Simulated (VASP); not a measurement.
Set up this calculation in VASP 6.6.1, as the native input.

```
Task                   : single point
Functional             : PBEsol
Potentials or basis    : VASP PAW PBE potentials, release 64 (Al, As)
Cutoff                 : 500 eV
k mesh                 : 10 × 10 × 10
Occupations            : gaussian, width 0.02 eV
Spin                   : no spin polarisation
Dipole correction      : no
Further INCAR settings : ALGO = Normal; EDIFF = 1e-06; NBANDS = 11
```

The structure of AlAs lies in POSCAR:

```
AlAs
1.0
    0.0000000000      2.8373140009      2.8373140009
    2.8373140009      0.0000000000      2.8373140009
    2.8373140009      2.8373140009      0.0000000000
Al As
1 1
Direct
    0.0000000000      0.0000000000      0.0000000000
    0.2500000000      0.2500000000      0.2500000000
```

The input as run:

INCAR

```
ALGO = Normal ; EDIFF = 1E-6
ENCUT = 500 ; GGA = PS
GGA_COMPAT = F ; ISIF = 2
ISMEAR = 0 ; LASPH = T
LCHARG = F ; LREAL = F
LWAVE = F ; NBANDS = 11
NELM = 120 ; PREC = Accurate
SIGMA = 0.02
```

KPOINTS

```
k-points
0
Gamma
  10 10 10
```

Potentials or basis: VASP PAW PBE potentials, release 64 (Al, As).

Run with:

```console
$ cat potpaw_PBE.64/Al/POTCAR potpaw_PBE.64/As/POTCAR > POTCAR
$ mpirun -np 1 vasp_std > vasp.out
```

It gave:

```
Pressure               : 0.3 GPa
Band gap on the k mesh : 1.33 eV (least direct gap 1.92 eV)
```

Caveat: the PAW data sets were made with another functional, which shifts forces and pressure a little.

It took 37 s on 1 thread of Intel Xeon 8259CL (shared host), peak memory 0.18 GiB.
